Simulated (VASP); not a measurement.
The system is Mn.

```xyz
1
Lattice="-1.4321 1.4321 1.4321 1.4321 -1.4321 1.4321 1.4321 1.4321 -1.4321" Properties=species:S:1:pos:R:3 pbc="T T T"
Mn    0.0000    0.0000    0.0000
```

This isn't the form of Mn at room conditions, which is a 58-atom cubic cell.

| Quantity | Value |
| --- | --- |
| Program | VASP 6.6.1 |
| Task | relaxation of cell and atoms |
| Functional | PBE |
| Potentials or basis | VASP PAW PBE potentials, release 64 (Mn_pv) |
| Cutoff | 600 eV |
| k mesh | 15 × 15 × 15 |
| Occupations | fermi-dirac, width 0.05 eV |
| Spin | collinear spin, ferromagnetic start |
| Starting moments | [3.0] μB |

At the start: pressure -15.5 GPa; volume 11.75 Å³/atom.

**Question.** Where does the relaxation end?

**Answer.** Over 4 steps the energy falls by 44.3 meV/atom and the volume is 10.91 Å³/atom (-7.1 %); space group Im-3m (No. 229, to 0.1 Å) before and after; moment 0.81 μB per cell.

The path:
```tsv
step	energy change (eV)	largest force (eV/Å)	pressure (GPa)	volume (Å³)
1	0.0000	0.0000	-15.52	11.75
2	0.0397	0.0000	29.46	9.92
3	-0.0443	0.0000	-0.26	10.93
4	-0.0443	0.0000	0.05	10.91
```

Final structure:
```yaml
crystal:
  lattice:
    - [-1.39726, 1.39726, 1.39726]
    - [1.39726, -1.39726, 1.39726]
    - [1.39726, 1.39726, -1.39726]
  atoms:
    - { symbol: Mn, position: [0.00000, 0.00000, 0.00000] }
```

Run time: the PBE cell relaxation behind this took 48 s of wall time on one MPI rank of Intel Xeon 6975P-C (Granite Rapids). Command: `mpirun -np 1 vasp_std > vasp.out`. The host was shared with other jobs, which can slow a run.
